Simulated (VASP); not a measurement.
# NiO (Fm-3m) in VASP: notebook

Runs on NiO. Level: PBE+D3(BJ)+U. Tasks: single point.

All numbers are computed with VASP 6.6.1; they aren't measurements. Logs are shortened: lines on timing, memory, paths and dates and some standing lists are left out, and cuts for length are marked.

**1. The cell of the first run**

Symmetry: Fm-3m, No. 225, cubic system. The conventional cell has a = 4.172 Å, b = 4.172 Å, c = 4.172 Å, α = 90.00°, β = 90.00°, γ = 90.00°. Within 2.8 Å of Ni (site symmetry m-3m) lie 6 O at 2.09 Å. Within 2.8 Å of O (site symmetry m-3m) lie 6 Ni at 2.09 Å.

**2. Single point, PBE+D3(BJ)+U, collinear spin, ferromagnetic start**

Contents of INCAR:

```
SYSTEM = NiO
PREC = Accurate
ENCUT = 600
EDIFF = 1E-6
ISMEAR = -1
SIGMA = 0.15
LREAL = .FALSE.
LASPH = .TRUE.
NELM = 200
ALGO = Normal
ISIF = 2
LWAVE = .FALSE.
LCHARG = .FALSE.
ISPIN = 2
MAGMOM = 2 0
LORBIT = 11
LMAXMIX = 4
LDAU = .TRUE.
LDAUTYPE = 2
LDAUL = 2 -1
LDAUU = 1.5 0
LDAUJ = 0 0
LDAUPRINT = 1
GGA = PE
IVDW = 12
NBANDS = 19
GGA_COMPAT = .FALSE.
```

Contents of KPOINTS:

```
regular mesh
0
G
  13 13 13
  0 0 0
```

Contents of POSCAR:

```
NiO
1.0
    0.0000000000      2.0859000000      2.0859000000
    2.0859000000      0.0000000000      2.0859000000
    2.0859000000      2.0859000000      0.0000000000
Ni O
1 1
Direct
    0.0000000000      0.0000000000      0.0000000000
    0.5000000000      0.5000000000      0.5000000000
```

Potentials or basis: VASP PAW PBE potentials, release 64 (Ni, O).

Command:

```bash
$ cat potpaw_PBE.64/Ni/POTCAR potpaw_PBE.64/O/POTCAR > POTCAR
$ mpirun -np 1 vasp_std > vasp.out
```

OUTCAR:

```text
SYSTEM = NiO
   PREC = Accurate
   ENCUT = 600
   EDIFF = 1E-6
   ISMEAR = -1
   LREAL = .FALSE.
   LASPH = .TRUE.
   NELM = 200
   ISIF = 2
   ISPIN = 2
   LORBIT = 11
   GGA = PE
   IVDW = 12
 IVDW          = 12

 ion  position               nearest neighbor table
   1  0.000  0.000  0.000-   2 2.09   2 2.09   2 2.09   2 2.09   2 2.09   2 2.09
   2  0.500  0.500  0.500-   1 2.09   1 2.09   1 2.09   1 2.09   1 2.09   1 2.09

  LATTYP: Found a face centered cubic cell.
 ALAT       =     4.1718000000

  Lattice vectors:

 A1 = (   0.0000000000,   2.0859000000,   2.0859000000)
 A2 = (   2.0859000000,   0.0000000000,   2.0859000000)
 A3 = (   2.0859000000,   2.0859000000,   0.0000000000)

Analysis of symmetry for initial positions (statically):
=====================================================================
 Subroutine PRICEL returns:
 Original cell was already a primitive cell.

 Routine SETGRP: Setting up the symmetry group for a
 face centered cubic supercell.

 Subroutine GETGRP returns: Found 48 space group operations
 (whereof 48 operations were pure point group operations)
 out of a pool of 48 trial point group operations.

The static configuration has the point symmetry O_h .

Analysis of symmetry for dynamics (positions and initial velocities):
=====================================================================
 Subroutine PRICEL returns:
 Original cell was already a primitive cell.

 Routine SETGRP: Setting up the symmetry group for a
 face centered cubic supercell.

 Subroutine GETGRP returns: Found 48 space group operations
 (whereof 48 operations were pure point group operations)
 out of a pool of 48 trial point group operations.

The dynamic configuration has the point symmetry O_h .

Analysis of structural, dynamic, and magnetic symmetry:
=====================================================================
 Subroutine PRICEL returns:
 Original cell was already a primitive cell.

 Routine SETGRP: Setting up the symmetry group for a
 face centered cubic supercell.

 Subroutine GETGRP returns: Found 48 space group operations
 (whereof 48 operations were pure point group operations)
 out of a pool of 48 trial point group operations.

The overall configuration has the point symmetry O_h .

 Subroutine INISYM returns: Found 48 space group operations
 (whereof 48 operations are pure point group operations),
 and found     1 'primitive' translations

----------------------------------------------------------------------------------------

                                     Primitive cell

  volume of cell :      18.1514

  direct lattice vectors                    reciprocal lattice vectors
     0.000000000  2.085900000  2.085900000    -0.239704684  0.239704684  0.239704684
     2.085900000  0.000000000  2.085900000     0.239704684 -0.239704684  0.239704684
     2.085900000  2.085900000  0.000000000     0.239704684  0.239704684 -0.239704684

  length of vectors
     2.949908070  2.949908070  2.949908070     0.415180691  0.415180691  0.415180691

  position of ions in fractional coordinates (direct lattice)
     0.000000000  0.000000000  0.000000000
     0.500000000  0.500000000  0.500000000

  ion indices of the primitive-cell ions
   primitive index   ion index
                 1           1
                 2           2

----------------------------------------------------------------------------------------

 KPOINTS: regular mesh

Automatic generation of k-mesh.
 Grid dimensions read from file:
 generate k-points for:   13   13   13

 Generating k-lattice:

  Cartesian coordinates                     Fractional coordinates (reciprocal lattice)
[... 62 lines left out ...]
   EDIFFG = 0.1E-04   stopping-criterion for IOM
   NSW    =      0    number of steps for IOM
   IBRION =     -1    ionic relax: 0-MD 1-quasi-New 2-CG
   NFREE  =      0    steps in history (QN), initial steepest desc. (CG)
   ISIF   =      2    stress and relaxation
   ISYM   =      2    0-nonsym 1-usesym 2-fastsym
   POTIM  = 0.5000    time-step for ionic-motion
   TEBEG  =    0.0;   TEEND  =   0.0 temperature during run
   PSTRESS=    0.0 pullay stress
   NELECT =      16.0000    total number of electrons
   NUPDOWN=      -1.0000    fix difference up-down
   EMIN   =  10.00;   EMAX   =-10.00  energy-range for DOS
   EFERMI =   0.00;   METHOD = LEGACY
   ISMEAR =    -1;   SIGMA  =   0.15  broadening in eV -4-tet -1-fermi 0-gaus
   EFERMI_NEDOS =   21; number of points for ismear=-14 and -15
   IALGO  =     38    algorithm
   IMIX   =      4    mixing-type and parameters
     AMIX     =   0.40;   BMIX     =  1.00
     AMIX_MAG =   1.60;   BMIX_MAG =  1.00
  volume/ion in A,a.u.               =       9.08        61.25
  Fermi-wavevector in a.u.,A,eV,Ry     =   1.569681  2.966267 33.523364  2.463898
  Thomas-Fermi vector in A             =   2.671527
   LORBIT       =     11    0 simple, 1 ext, 2 COOP (PROOUT), +10 PAW based schemes
 LDA+U is selected, type is set to LDAUTYPE =  2
   angular momentum for each species LDAUL =     2   -1
   U (eV)           for each species LDAUU =   1.5  0.0
   J (eV)           for each species LDAUJ =   0.0  0.0
   GGA     = PE    functional components
   LHFCALC =     F    Hartree Fock is set to
   AEXX    =    0.0000 exact exchange contribution
   IVDW    =    12    specifies the selected vdW correction
   LEPSILON=     F    determine dielectric tensor
   LRPA    =     F    only Hartree local field effects (RPA)
 spin polarized calculation
  energy-cutoff  :      600.00
  volume of cell :       18.15
 maximum number of plane-waves:       620
   NGX = 11   NGY = 11   NGZ = 11

atom =   1  type =  1  l = 2

 onsite density matrix

spin component  1

  0.9690  0.0000  0.0000  0.0000  0.0000
  0.0000  0.9690  0.0000  0.0000 -0.0000
  0.0000  0.0000  1.0103  0.0000  0.0000
  0.0000  0.0000  0.0000  0.9690  0.0000
  0.0000 -0.0000  0.0000  0.0000  1.0103

spin component  2

  0.9633  0.0000 -0.0000  0.0000  0.0000
  0.0000  0.9633  0.0000  0.0000  0.0000
 -0.0000  0.0000  0.2167 -0.0000  0.0000
  0.0000  0.0000 -0.0000  0.9633  0.0000
  0.0000  0.0000  0.0000  0.0000  0.2167

 occupancies and eigenvectors

  o =  0.2167  v =  0.0000  0.0000  0.0000  0.0000  0.0000  0.0000  0.0000  0.0006 -0.0000 -1.0000      0.0000  0.0000  0.0000  0.0000  0.0000  0.0000  0.0000  0.0000  0.0000  0.0000
  o =  0.2167  v =  0.0000  0.0000  0.0000  0.0000  0.0000  0.0000  0.0000  1.0000  0.0000  0.0006      0.0000  0.0000  0.0000  0.0000  0.0000  0.0000  0.0000  0.0000  0.0000  0.0000
  o =  0.9633  v =  0.0000  0.0000  0.0000  0.0000  0.0000  1.0000  0.0000  0.0000  0.0000  0.0000      0.0000  0.0000  0.0000  0.0000  0.0000  0.0000  0.0000  0.0000  0.0000  0.0000
  o =  0.9633  v =  0.0000  0.0000  0.0000  0.0000  0.0000  0.0000 -0.9990  0.0000 -0.0442 -0.0000      0.0000  0.0000  0.0000  0.0000  0.0000  0.0000  0.0000  0.0000  0.0000  0.0000
  o =  0.9633  v =  0.0000  0.0000  0.0000  0.0000  0.0000  0.0000 -0.0442 -0.0000  0.9990 -0.0000      0.0000  0.0000  0.0000  0.0000  0.0000  0.0000  0.0000  0.0000  0.0000  0.0000
  o =  0.9690  v =  0.0000 -0.1417  0.0000  0.9899 -0.0000  0.0000  0.0000  0.0000  0.0000  0.0000      0.0000  0.0000  0.0000  0.0000  0.0000  0.0000  0.0000  0.0000  0.0000  0.0000
  o =  0.9690  v =  1.0000  0.0000  0.0000  0.0000  0.0000  0.0000  0.0000  0.0000  0.0000  0.0000      0.0000  0.0000  0.0000  0.0000  0.0000  0.0000  0.0000  0.0000  0.0000  0.0000
  o =  0.9690  v =  0.0000  0.9899 -0.0000  0.1417  0.0000  0.0000  0.0000  0.0000  0.0000  0.0000      0.0000  0.0000  0.0000  0.0000  0.0000  0.0000  0.0000  0.0000  0.0000  0.0000
  o =  1.0103  v =  0.0000 -0.0000 -0.0370  0.0000  0.9993  0.0000  0.0000  0.0000  0.0000  0.0000      0.0000  0.0000  0.0000  0.0000  0.0000  0.0000  0.0000  0.0000  0.0000  0.0000
  o =  1.0103  v =  0.0000 -0.0000 -0.9993  0.0000 -0.0370  0.0000  0.0000  0.0000  0.0000  0.0000      0.0000  0.0000  0.0000  0.0000  0.0000  0.0000  0.0000  0.0000  0.0000  0.0000

 number of electron      16.0000001 magnetization       1.9500376

 Free energy of the ion-electron system (eV)
  ---------------------------------------------------
  ext. energy  EPLUGINS =         0.00000000
  ---------------------------------------------------
  free energy    TOTEN  =       -11.04931797 eV

  energy without entropy =      -11.02534290  energy(sigma->0) =      -11.03733044

 E-fermi :   7.8915     XC(G=0): -12.6872

 val. band max:        7.8848510750   @ k =   0.1538   0.1538   0.0000
 cond. band min:       7.9817927541   @ k =   0.2308   0.2308   0.0000
 fundamental gap:      0.0969416792
 Fermi energy:         7.8915135399

 spin component 1

 k-point     1 :       0.0000    0.0000    0.0000
  band No.  band energies     occupation
      1     -12.3143      1.00000
      2       3.7222      1.00000
      3       3.7223      1.00000
      4       4.4074      1.00000
      5       4.4075      1.00000
      6       4.4075      1.00000
[... 1049 lines left out ...]
     18      37.9809      0.00000
     19      39.8402      0.00000

 [... further k-points ...]

------------------------ aborting loop because EDIFF is reached ----------------------------------------

 Edisp (eV)   -0.53264

 E8    (eV) :    -0.2024

  FORCE on cell =-STRESS in cart. coord.  units (eV):
  Direction    XX          YY          ZZ          XY          YZ          ZX
  --------------------------------------------------------------------------------------
  -------------------------------------------------------------------------------------
  Total       0.42560     0.42560     0.42560     0.00000     0.00000    -0.00000
  in kB      37.56667    37.56667    37.56667     0.00000     0.00000    -0.00000
  external pressure =       37.57 kB  Pullay stress =        0.00 kB

 VOLUME and BASIS-vectors are now :
 -----------------------------------------------------------------------------
  energy-cutoff  :      600.00
  volume of cell :       18.15
      direct lattice vectors                 reciprocal lattice vectors
     0.000000000  2.085900000  2.085900000    -0.239704684  0.239704684  0.239704684
     2.085900000  0.000000000  2.085900000     0.239704684 -0.239704684  0.239704684
     2.085900000  2.085900000  0.000000000     0.239704684  0.239704684 -0.239704684

 POSITION                                       TOTAL-FORCE (eV/Angst)
 -----------------------------------------------------------------------------------
      0.00000      0.00000      0.00000        -0.000000     -0.000000     -0.000000
      2.08590      2.08590      2.08590         0.000000      0.000000      0.000000
 -----------------------------------------------------------------------------------
    total drift:                                0.000000     -0.000000     -0.000000

  FREE ENERGIE OF THE ION-ELECTRON SYSTEM (eV)
  ---------------------------------------------------
  free  energy   TOTEN  =       -11.5819546121 eV

  energy  without entropy=      -11.5579795418  energy(sigma->0) =      -11.56996708

 total charge

# of ion       s       p       d       tot
------------------------------------------
    1        0.338   0.415   8.226   8.979
    2        1.549   3.454   0.000   5.003
--------------------------------------------------
tot          1.887   3.870   8.226  13.982

 magnetization (x)

# of ion       s       p       d       tot
------------------------------------------
    1        0.011   0.015   1.605   1.631
    2        0.027   0.252   0.000   0.279
--------------------------------------------------
tot          0.039   0.266   1.605   1.910
```

Run time: 2.8 min. Hardware: 1 thread of Intel Xeon 8259CL, shared host; peak memory 0.17 GiB.

What came out:

```yaml
Free_energy: -11.5820 eV
Pressure: 3.8 GPa
Net_moment: 1.95 μB per cell
Site_moments: Ni +1.63; O +0.28 μB
Valence_electrons_inside_the_program's_atomic_spheres: Ni 8.98; O 5.00
Dispersion_energy_per_atom: -0.266 eV
```

Levels at points of the mesh, in eV from the Fermi level:
Spin up:
```
           k point  band 5  band 6  band 7  band 8  band 9  band 10  band 11  band 12  band 13  band 14
(0.00, 0.00, 0.00)   -3.48   -3.48   -2.79   -2.79   -2.79     1.65    17.95    18.55    18.55    18.55
```
Spin down:
```tsv
k point	band 4	band 5	band 6	band 7	band 8	band 9	band 10	band 11
(0.00, 0.00, 0.00)	-2.57	-2.25	-2.25	-2.25	-0.10	-0.10	2.03	17.88
```

Eigenvalues of the final occupation matrices:
```
    site  spin  trace               eigenvalues
site 1 d     1   4.93  0.97 0.97 0.97 1.01 1.01
site 1 d     2   3.32  0.22 0.22 0.96 0.96 0.96
```

Caveat: the cell stands under pressure; a cell with one magnetic atom can't hold antiferromagnetic order, which such compounds often take. The state reached can hang on the start; a lower one may exist.

**3. Single point, PBE+D3(BJ)+U, collinear spin, ferromagnetic start**

Contents of INCAR:

```
PREC = Accurate
ENCUT = 600
EDIFF = 1E-6
ISMEAR = -1
SIGMA = 0.15
LREAL = F
LASPH = T
NELM = 200
ALGO = Normal
ISIF = 2
LWAVE = F
LCHARG = F
ISPIN = 2
MAGMOM = 2 0
LORBIT = 11
LMAXMIX = 4
LDAU = T
LDAUTYPE = 2
LDAUL = 2 -1
LDAUU = 3 0
LDAUJ = 0 0
LDAUPRINT = 1
GGA = PE
IVDW = 12
NBANDS = 19
GGA_COMPAT = F
```

Contents of KPOINTS:

```
regular mesh
0
Gamma
  13 13 13
```

POSCAR is that of step 2.

Potentials or basis: VASP PAW PBE potentials, release 64 (Ni, O).

Command:

```bash
$ cat potpaw_PBE.64/Ni/POTCAR potpaw_PBE.64/O/POTCAR > POTCAR
$ mpirun -np 1 vasp_std > vasp.out
```

OUTCAR:

```text
PREC = Accurate
   ENCUT = 600
   EDIFF = 1E-6
   ISMEAR = -1
   LREAL = F
   LASPH = T
   NELM = 200
   ISIF = 2
   ISPIN = 2
   LORBIT = 11
   GGA = PE
   IVDW = 12
 IVDW          = 12

 ion  position               nearest neighbor table
   1  0.000  0.000  0.000-   2 2.09   2 2.09   2 2.09   2 2.09   2 2.09   2 2.09
   2  0.500  0.500  0.500-   1 2.09   1 2.09   1 2.09   1 2.09   1 2.09   1 2.09

  LATTYP: Found a face centered cubic cell.
 ALAT       =     4.1718000000
[... 1313 lines left out ...]
  in kB      31.20454    31.20454    31.20454     0.00000     0.00000     0.00000
  external pressure =       31.20 kB  Pullay stress =        0.00 kB

 VOLUME and BASIS-vectors are now :
 -----------------------------------------------------------------------------
  energy-cutoff  :      600.00
  volume of cell :       18.15
      direct lattice vectors                 reciprocal lattice vectors
     0.000000000  2.085900000  2.085900000    -0.239704684  0.239704684  0.239704684
     2.085900000  0.000000000  2.085900000     0.239704684 -0.239704684  0.239704684
     2.085900000  2.085900000  0.000000000     0.239704684  0.239704684 -0.239704684

 POSITION                                       TOTAL-FORCE (eV/Angst)
 -----------------------------------------------------------------------------------
      0.00000      0.00000      0.00000        -0.000000     -0.000000     -0.000000
      2.08590      2.08590      2.08590         0.000000      0.000000      0.000000
 -----------------------------------------------------------------------------------
    total drift:                                0.000000     -0.000000     -0.000000

  FREE ENERGIE OF THE ION-ELECTRON SYSTEM (eV)
  ---------------------------------------------------
  free  energy   TOTEN  =       -11.2363504947 eV

  energy  without entropy=      -11.2326467845  energy(sigma->0) =      -11.23449864

 total charge

# of ion       s       p       d       tot
------------------------------------------
    1        0.341   0.421   8.218   8.980
    2        1.546   3.469   0.000   5.016
--------------------------------------------------
tot          1.888   3.890   8.218  13.996

 magnetization (x)

# of ion       s       p       d       tot
------------------------------------------
    1        0.011   0.014   1.687   1.713
    2        0.025   0.227   0.000   0.252
--------------------------------------------------
tot          0.036   0.242   1.687   1.965
```

stdout:

```text
POSCAR found type information on POSCAR NiO
 POSCAR found :  2 types and       2 ions
 scaLAPACK will be used
 LDA part: xc-table for (Slater+PW92), standard interpolation
 POSCAR, INCAR and KPOINTS ok, starting setup
 FFT: planning ... GRIDC
 FFT: planning ... GRID_SOFT
 FFT: planning ... GRID
 WAVECAR not read
 entering main loop
```

Run time: 2.7 min. Hardware: 1 thread of Intel Xeon 8259CL, shared host; peak memory 0.17 GiB.

What came out:

| Property | Result |
| --- | --- |
| Free energy | -11.2364 eV |
| Pressure | 3.1 GPa |
| Band gap on the k mesh | 0.85 eV (least direct gap 1.69 eV) |
| Net moment | 2.00 μB per cell |
| Site moments | Ni +1.71; O +0.25 μB |
| Valence electrons inside the program's atomic spheres | Ni 8.98; O 5.02 |
| Dispersion energy per atom | -0.266 eV |

Eigenvalues of the final occupation matrices:
```tsv
site	spin	trace	eigenvalues
site 1 d	1	4.97	0.97 0.97 0.97 1.02 1.02
site 1 d	2	3.28	0.18 0.18 0.97 0.97 0.97
```

Caveat: the cell stands under pressure; an odd mesh through Γ misses points on the zone boundary, where band edges can lie; a cell with one magnetic atom can't hold antiferromagnetic order, which such compounds often take.

The gap in the log of VASP goes by the Fermi energy; the results here count the filled bands.